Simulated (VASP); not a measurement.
A run of VASP 6.6.1 is set up as follows.

File INCAR:

```
  PREC = Accurate
  ENCUT = 600
  EDIFF = 1E-6
  ISMEAR = -1
  SIGMA = 0.1
  LREAL = F
  LASPH = T
  NELM = 120
  ALGO = Normal
  ISIF = 2
  LWAVE = F
  LCHARG = F
  NBANDS = 42
  GGA_COMPAT = F
```

KPOINTS

```
Automatic mesh
0
Gamma
  4 4 4
```

The input POSCAR:

```
MgRu4Br
1.0
    0.0000000000      3.6262720000      3.6262720000
    3.6262720000      0.0000000000      3.6262720000
    3.6262720000      3.6262720000      0.0000000000
Ru Mg Br
4 1 1
Direct
    0.6250000000      0.6250000000      0.6250000000
    0.1250000000      0.6250000000      0.6250000000
    0.6250000000      0.6250000000      0.1250000000
    0.6250000000      0.1250000000      0.6250000000
    0.0000000000      0.0000000000      0.0000000000
    0.2500000000      0.2500000000      0.2500000000
```

Potentials or basis: VASP PAW LDA potentials, release 64 (Ru_pv, Mg, Br).

The run is started by

```console
$ cat potpaw_LDA.64/Ru_pv/POTCAR potpaw_LDA.64/Mg/POTCAR potpaw_LDA.64/Br/POTCAR > POTCAR
$ mpirun -np 1 vasp_std > vasp.out
```

Problem. What does it give for the band gap on the k mesh?

Solution. Zero (an odd number of electrons rules out a gap without spin polarisation).

Problem. What does it give for the pressure?

Solution. -2.8 GPa.

Caveat: the k points lie up to 0.38 Å⁻¹ apart, too coarse for converged energies and pressures of a metal.

Cost: the LDA single point behind this (6 atoms in its input) took 31 s of wall time on one MPI rank of Intel Xeon (Emerald Rapids). The host was shared with other jobs.
